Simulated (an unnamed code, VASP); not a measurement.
# CuNi3: VASP beside the unnamed code

```
Cu Ni
1.0
     1.39521   -1.98715    0.00000
     1.39521    1.98715    0.00000
     0.00000    0.00000    7.93489
Cu Ni
1 3
Direct
  0.99232 0.99735 0.00088
  0.50930 0.52186 0.25185
  0.02916 0.01053 0.49389
  0.48259 0.50167 0.74466
```

Change from the starting cell: atoms moved at random, drawn with an rms of 0.05 Å.

Alike in both runs: task single point; functional PBEsol; k mesh 12 × 12 × 4; occupations fermi-dirac, width 0.05 eV; collinear spin.

|  | VASP | unnamed code |
| --- | --- | --- |
| version | VASP 6.6.1 | unnamed code |
| potentials or method | VASP PAW PBE potentials, release 64 (Cu, Ni), cutoff 520 eV | all-electron LAPW, scalar-relativistic |

```csv
,VASP,unnamed code,unnamed code less VASP
gap on the k mesh at the Fermi level (eV),none,none,-
pressure (GPa),-6.0,-6.1,-0.16
"traceless stress, the component that is largest in VASP (GPa)",0.92,0.94,+0.020
rms of the force components (eV/Å),0.146,0.147,+0.0006
net moment per atom (μB),0.32,0.33,+0.010
size of the moment on the site where the two differ most (μB),0.51,0.54,+0.027
```

VASP's potentials were made for PBE, not for PBEsol. Site moments also hang on the region over which each program counts them. Atom by atom the forces differ by 0.004 eV/Å (rms over components). A gap of «none» marks a metal or a gap that the smearing closes. The unnamed code ran all-electron here, and VASP with PAW potentials.

Run times:

- unnamed code: 7.5 min of wall time on 4 threads of an Arm Neoverse V2, started by `dft run input.yaml --threads 4 --pin off --max-ram 12288MiB --backend cpu --events-out ev --progress --plain --runs-dir out`.

Each run was timed once on a host shared with other jobs, which can slow it. A run may also have computed things that aren't shown. The unnamed code was a development build. These times show the scale of the cost.
